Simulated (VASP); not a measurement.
# WSe2 (v_hb.a) in VASP: single point with PBEsol+D3(BJ)

Aim: the single point of WSe2 (v_hb.a) with PBEsol+D3(BJ).

All numbers are computed with VASP 6.6.1; they aren't measurements. Logs are shortened: lines on timing, memory, paths and dates and some standing lists are left out, and cuts for length are marked.

### Step 1. The cell of the first run

The cell holds a slab with vacuum, 3 atoms: a = 3.176 Å, b = 3.176 Å, c = 24.760 Å, α = 90.00°, β = 90.00°, γ = 120.00°.

### Step 2. Single point, PBEsol+D3(BJ)

The input, INCAR:

```
SYSTEM = WSe2
  PREC = Accurate
  ENCUT = 400
  EDIFF = 1E-6
  ISMEAR = 0
  SIGMA = 0.04
  LREAL = .FALSE.
  LASPH = .TRUE.
  NELM = 120
  ALGO = Normal
  ISIF = 2
  LWAVE = .FALSE.
  LCHARG = .FALSE.
  LDIPOL = .TRUE.
  IDIPOL = 3
  DIPOL = 0.5 0.5 0.378
  GGA = PS
  IVDW = 12
  NBANDS = 20
  GGA_COMPAT = .FALSE.
  NELMDL = -8
```

The input, KPOINTS:

```
regular mesh
0
G
  12 12 1
  0 0 0
```

The input, POSCAR:

```
WSe2
1.0
    3.1756121856      0.0000000000      0.0000000000
   -1.5878060928      2.7501608253      0.0000000000
    0.0000000000      0.0000000000     24.7600000000
Se W
2 1
Direct
    0.6666666667      0.3333333333      0.3092096567
    0.6666666667      0.3333333333      0.4468270546
    0.3333333333      0.6666666667      0.3781294338
```

Potentials or basis: VASP PAW PBE potentials, release 64 (Se, W_sv).

The run is started by

```sh
$ cat potpaw_PBE.64/Se/POTCAR potpaw_PBE.64/W_sv/POTCAR > POTCAR
$ mpirun -np 1 vasp_std > vasp.out
```

OUTCAR:

```text
SYSTEM = WSe2
   PREC = Accurate
   ENCUT = 400
   EDIFF = 1E-6
   ISMEAR = 0
   LREAL = .FALSE.
   LASPH = .TRUE.
   NELM = 120
   ISIF = 2
   GGA = PS
   IVDW = 12
   NELMDL = -8
 IVDW          = 12

 ion  position               nearest neighbor table
   1  0.667  0.333  0.309-   3 2.50   3 2.50   3 2.50
   2  0.667  0.333  0.447-   3 2.50   3 2.50   3 2.50
   3  0.333  0.667  0.378-   2 2.50   2 2.50   2 2.50   1 2.50   1 2.50   1 2.50

  LATTYP: Found a hexagonal cell.
 ALAT       =     3.1756121856
 C/A-ratio  =     7.7969218383

  Lattice vectors:

 A1 = (   3.1756121856,   0.0000000000,   0.0000000000)
 A2 = (  -1.5878060928,   2.7501608253,   0.0000000000)
 A3 = (   0.0000000000,   0.0000000000,  24.7600000000)

Analysis of symmetry for initial positions (statically):
=====================================================================
 Subroutine PRICEL returns:
 Original cell was already a primitive cell.

 Routine SETGRP: Setting up the symmetry group for a
 hexagonal supercell.

 Subroutine GETGRP returns: Found  6 space group operations
 (whereof  6 operations were pure point group operations)
 out of a pool of 24 trial point group operations.

The static configuration has the point symmetry C_3v.

Analysis of symmetry for dynamics (positions and initial velocities):
=====================================================================
 Subroutine PRICEL returns:
 Original cell was already a primitive cell.

 Routine SETGRP: Setting up the symmetry group for a
 hexagonal supercell.

 Subroutine GETGRP returns: Found  6 space group operations
 (whereof  6 operations were pure point group operations)
 out of a pool of 24 trial point group operations.

The dynamic configuration has the point symmetry C_3v.

 Subroutine INISYM returns: Found  6 space group operations
 (whereof  6 operations are pure point group operations),
 and found     1 'primitive' translations

----------------------------------------------------------------------------------------

                                     Primitive cell

  volume of cell :     216.2401

  direct lattice vectors                    reciprocal lattice vectors
     3.175612186  0.000000000  0.000000000     0.314899913  0.181807549  0.000000000
    -1.587806093  2.750160825  0.000000000     0.000000000  0.363615099  0.000000000
     0.000000000  0.000000000 24.760000000     0.000000000  0.000000000  0.040387722

  length of vectors
     3.175612186  3.175612186 24.760000000     0.363615099  0.363615099  0.040387722

  position of ions in fractional coordinates (direct lattice)
     0.666666667  0.333333333  0.309209657
     0.666666667  0.333333333  0.446827055
     0.333333333  0.666666667  0.378129434

  ion indices of the primitive-cell ions
   primitive index   ion index
                 1           1
                 2           2
                 3           3

----------------------------------------------------------------------------------------

 KPOINTS: regular mesh

Automatic generation of k-mesh.
 Grid dimensions read from file:
 generate k-points for:   12   12    1

 Generating k-lattice:

  Cartesian coordinates                     Fractional coordinates (reciprocal lattice)
     0.026241659  0.015150629  0.000000000     0.083333333 -0.000000000  0.000000000
     0.000000000  0.030301258  0.000000000     0.000000000  0.083333333  0.000000000
     0.000000000  0.000000000  0.040387722     0.000000000  0.000000000  1.000000000

  Length of vectors
     0.030301258  0.030301258  0.040387722

  Shift w.r.t. Gamma in fractional coordinates (k-lattice)
     0.000000000  0.000000000  0.000000000

 Subroutine IBZKPT returns following result:
 ===========================================

 Found     19 irreducible k-points:

 Following reciprocal coordinates:
            Coordinates               Weight
  0.000000  0.000000  0.000000      1.000000
  0.083333 -0.000000  0.000000      6.000000
  0.166667 -0.000000  0.000000      6.000000
  0.250000 -0.000000  0.000000      6.000000
  0.333333  0.000000  0.000000      6.000000
  0.416667 -0.000000  0.000000      6.000000
[... 11 lines left out ...]
  0.333333  0.250000  0.000000     12.000000
  0.333333  0.333333  0.000000      2.000000
   k-points           NKPTS =     19   k-points in BZ     NKDIM =     19   number of bands    NBANDS=     20
   number of dos      NEDOS =    301   number of ions     NIONS =      3
   total plane-waves  NPLWV =  93312
   dimension x,y,z NGX =    24 NGY =   24 NGZ =  162
   dimension x,y,z NGXF=    48 NGYF=   48 NGZF=  324
   ions per type =               2   1
   NGX,Y,Z   is equivalent  to a cutoff of  12.56, 12.56, 10.88 a.u.
   NGXF,Y,Z  is equivalent  to a cutoff of  25.13, 25.13, 21.75 a.u.
 SYSTEM =  WSe2
   PREC   = accura    normal or accurate (medium, high low for compatibility)
   ISTART =      0    job   : 0-new  1-cont  2-samecut
   ICHARG =      2    charge: 1-file 2-atom 10-const
   ISPIN  =      1    spin polarized calculation?
   LNONCOLLINEAR =      F non collinear calculations
   LSORBIT =      F    spin-orbit coupling
   LASPH  =      T    aspherical Exc in radial PAW
   ENCUT  =  400.0 eV  29.40 Ry    5.42 a.u.   5.18  5.18 40.38*2*pi/ulx,y,z
   NELM   =    120;   NELMIN=  2; NELMDL= -8     # of ELM steps
   EDIFF  = 0.1E-05   stopping-criterion for ELM
   LREAL  =      F    real-space projection
   EDIFFG = 0.1E-04   stopping-criterion for IOM
   NSW    =      0    number of steps for IOM
   IBRION =     -1    ionic relax: 0-MD 1-quasi-New 2-CG
   NFREE  =      0    steps in history (QN), initial steepest desc. (CG)
   ISIF   =      2    stress and relaxation
   ISYM   =      2    0-nonsym 1-usesym 2-fastsym
   POTIM  = 0.5000    time-step for ionic-motion
   TEBEG  =    0.0;   TEEND  =   0.0 temperature during run
   PSTRESS=    0.0 pullay stress
   NELECT =      26.0000    total number of electrons
   NUPDOWN=      -1.0000    fix difference up-down
   EMIN   =  10.00;   EMAX   =-10.00  energy-range for DOS
   EFERMI =   0.00;   METHOD = LEGACY
   ISMEAR =     0;   SIGMA  =   0.04  broadening in eV -4-tet -1-fermi 0-gaus
   EFERMI_NEDOS =   21; number of points for ismear=-14 and -15
   IALGO  =     38    algorithm
   IMIX   =      4    mixing-type and parameters
     AMIX     =   0.40;   BMIX     =  1.00
     AMIX_MAG =   1.60;   BMIX_MAG =  1.00
  volume/ion in A,a.u.               =      72.08       486.42
  Fermi-wavevector in a.u.,A,eV,Ry     =   0.808017  1.526931  8.883130  0.652892
  Thomas-Fermi vector in A             =   1.916744
   LORBIT       =      0    0 simple, 1 ext, 2 COOP (PROOUT), +10 PAW based schemes
   GGA     = PS    functional components
   LHFCALC =     F    Hartree Fock is set to
   AEXX    =    0.0000 exact exchange contribution
   IVDW    =    12    specifies the selected vdW correction
   LEPSILON=     F    determine dielectric tensor
   LRPA    =     F    only Hartree local field effects (RPA)
 non-spin polarized calculation
 Gauss-broadening in eV      SIGMA  =   0.04
  energy-cutoff  :      400.00
  volume of cell :      216.24
 maximum number of plane-waves:      3957
 NGX is ok and might be reduce to    24
   NGX = 11   NGY = 11   NGZ = 81

 dipolmoment           0.000000      0.000000     -0.000000 electrons x Angstroem

 number of electron      26.0000001 magnetization

 dipolmoment           0.000000      0.000000      0.000246 electrons x Angstroem

 Free energy of the ion-electron system (eV)
  ---------------------------------------------------
  ext. energy  EPLUGINS =         0.00000000
  ---------------------------------------------------
  free energy    TOTEN  =       -23.14923856 eV

  energy without entropy =      -23.14923856  energy(sigma->0) =      -23.14923856

 E-fermi :  -1.7666     XC(G=0):  -3.3796

 val. band max:       -1.9916101239   @ k =   0.3333   0.3333   0.0000
 cond. band min:      -0.4514011124   @ k =   0.1667   0.1667   0.0000
 fundamental gap:      1.5402090114
 Fermi energy:        -1.7666060208

 k-point     1 :       0.0000    0.0000    0.0000
  band No.  band energies     occupation
      1     -75.8108      2.00000
      2     -40.1528      2.00000
      3     -39.8937      2.00000
      4     -39.8937      2.00000
      5     -17.1983      2.00000
      6     -15.9193      2.00000
[... 12 lines left out ...]
     19       2.7332      0.00000
     20       3.1838      0.00000

 k-point     2 :       0.0833   -0.0000    0.0000
  band No.  band energies     occupation
      1     -75.8096      2.00000
      2     -40.1483      2.00000
      3     -39.9171      2.00000
      4     -39.8991      2.00000
      5     -17.0771      2.00000
      6     -15.8544      2.00000
[... 12 lines left out ...]
     19       2.8852      0.00000
     20       3.3621      0.00000

 k-point     3 :       0.1667   -0.0000    0.0000
  band No.  band energies     occupation
      1     -75.8064      2.00000
      2     -40.1360      2.00000
      3     -39.9804      2.00000
      4     -39.9139      2.00000
      5     -16.7277      2.00000
      6     -15.6675      2.00000
[... 12 lines left out ...]
     19       3.3136      0.00000
     20       3.7860      0.00000

 k-point     4 :       0.2500   -0.0000    0.0000
  band No.  band energies     occupation
      1     -75.8020      2.00000
      2     -40.1192      2.00000
      3     -40.0658      2.00000
      4     -39.9339      2.00000
      5     -16.1958      2.00000
      6     -15.3853      2.00000
[... 314 lines left out ...]
 k-point    18 :       0.3333    0.2500    0.0000
  band No.  band energies     occupation
      1     -75.7917      2.00000
      2     -40.1741      2.00000
      3     -40.0794      2.00000
      4     -40.0728      2.00000
      5     -14.5185      2.00000
      6     -14.5045      2.00000
[... 12 lines left out ...]
     19       5.3987      0.00000
     20       6.5405      0.00000

 k-point    19 :       0.3333    0.3333    0.0000
  band No.  band energies     occupation
      1     -75.7911      2.00000
      2     -40.1462      2.00000
      3     -40.1149      2.00000
      4     -40.0771      2.00000
      5     -14.4437      2.00000
      6     -14.3981      2.00000
[... 12 lines left out ...]
     19       4.8698      0.00000
     20       6.7434      0.00000

------------------------ aborting loop because EDIFF is reached ----------------------------------------

 vacuum level on the upper side and lower side of the slab       (xc-potential included)        -0.006        -0.010

 Edisp (eV)   -0.91025

 E8    (eV) :    -0.6347

  FORCE on cell =-STRESS in cart. coord.  units (eV):
  Direction    XX          YY          ZZ          XY          YZ          ZX
  --------------------------------------------------------------------------------------
  -------------------------------------------------------------------------------------
  Total       2.08302     2.08302     0.36908     0.00000     0.00000    -0.00000
  in kB      15.43362    15.43362     2.73459     0.00000     0.00000    -0.00000
  external pressure =       11.20 kB  Pullay stress =        0.00 kB

 VOLUME and BASIS-vectors are now :
 -----------------------------------------------------------------------------
  energy-cutoff  :      400.00
  volume of cell :      216.24
      direct lattice vectors                 reciprocal lattice vectors
     3.175612186  0.000000000  0.000000000     0.314899913  0.181807549  0.000000000
    -1.587806093  2.750160825  0.000000000     0.000000000  0.363615099  0.000000000
     0.000000000  0.000000000 24.760000000     0.000000000  0.000000000  0.040387722

 POSITION                                       TOTAL-FORCE (eV/Angst)
 -----------------------------------------------------------------------------------
      1.58781      0.91672      7.65603        -0.000000     -0.000000     -0.073941
      1.58781      0.91672     11.06344        -0.000000     -0.000000      0.161543
     -0.00000      1.83344      9.36248         0.000000      0.000000     -0.087602
 -----------------------------------------------------------------------------------
    total drift:                                0.000000     -0.000000     -0.000046

  FREE ENERGIE OF THE ION-ELECTRON SYSTEM (eV)
  ---------------------------------------------------
  free  energy   TOTEN  =       -24.0594903848 eV

  energy  without entropy=      -24.0594903848  energy(sigma->0) =      -24.05949038

 vacuum level on the upper side and lower side of the slab         3.050         3.045
```

Run time: 56 s. Hardware: 1 thread of Intel Xeon 6975P-C (Granite Rapids), shared host; peak memory 0.31 GiB.

What came out:

* Free energy: -24.0595 eV
* Largest force: 0.162 eV/Å
* Band gap on the k mesh: 1.54 eV, indirect (least direct gap 2.11 eV)
* Dispersion energy per atom: -0.303 eV

Forces on the atoms (eV/Å):
```
Se   0.000  0.000 -0.074
Se   0.000  0.000  0.162
W    0.000  0.000 -0.088
```

Levels at points of the mesh, in eV from the valence-band top:
```tsv
k point	band 10	band 11	band 12	band 13	band 14	band 15	band 16	band 17
(0.00, 0.00, 0.00)	-2.14	-0.89	-0.89	-0.77	3.37	3.37	3.50	3.50
(0.50, 0.00, 0.00)	-2.90	-2.44	-1.11	-0.57	2.96	2.96	3.81	4.69
```

Caveat: the PAW data sets were made with another functional, which shifts forces and pressure a little; spin-orbit coupling is left out, which moves the levels of the heavy elements.
